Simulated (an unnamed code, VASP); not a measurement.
# Two plane-wave programs on WC

```
W C
1.0
     2.90050    0.00000    0.00000
    -1.45025    2.51191    0.00000
     0.00000    0.00000    2.82900
W C
1 1
Direct
  0.00000 0.00000 0.00000
  0.66667 0.33333 0.50000
```

Alike in both runs: task relaxation of cell and atoms; functional PBE; dispersion D3(BJ); k mesh 18 × 18 × 14; occupations gaussian, width 0.1 eV; no spin polarisation.

|  | VASP | unnamed code |
| --- | --- | --- |
| version | VASP 6.6.1 | unnamed code |
| potentials or method | VASP PAW PBE potentials, release 64 (W_sv, C) | scalar-relativistic, plane waves, PAW |
| plane-wave cutoff (eV) | 600 | 420 |
| valence electrons in the cell | 18 | 18 |

|  | VASP | unnamed code | unnamed code less VASP |
| --- | --- | --- | --- |
| gap on the k mesh at the Fermi level, each at its own relaxed structure (eV) | none | none | - |
| relaxed volume (Å³/atom) | 10.36 | 10.33 | -0.029 |
| relaxed length of the cell vector where the two differ most in proportion (Å) | 2.835 | 2.833 | -0.0027 |

A gap of «none» marks a metal or a gap that the smearing closes.

Neither program's run includes spin-orbit coupling.

Time and hardware:

- unnamed code: 12 s of wall time on 4 threads of an Arm Neoverse V2, started by `dft run input.yaml --threads 4 --pin off --max-ram 10240MiB --backend cpu --events-out ev --progress --plain --runs-dir out`.

Each run was timed once on a host shared with other jobs, which can slow it. The unnamed code's time covers its whole relaxation, of 5 steps. The unnamed code was a development build.
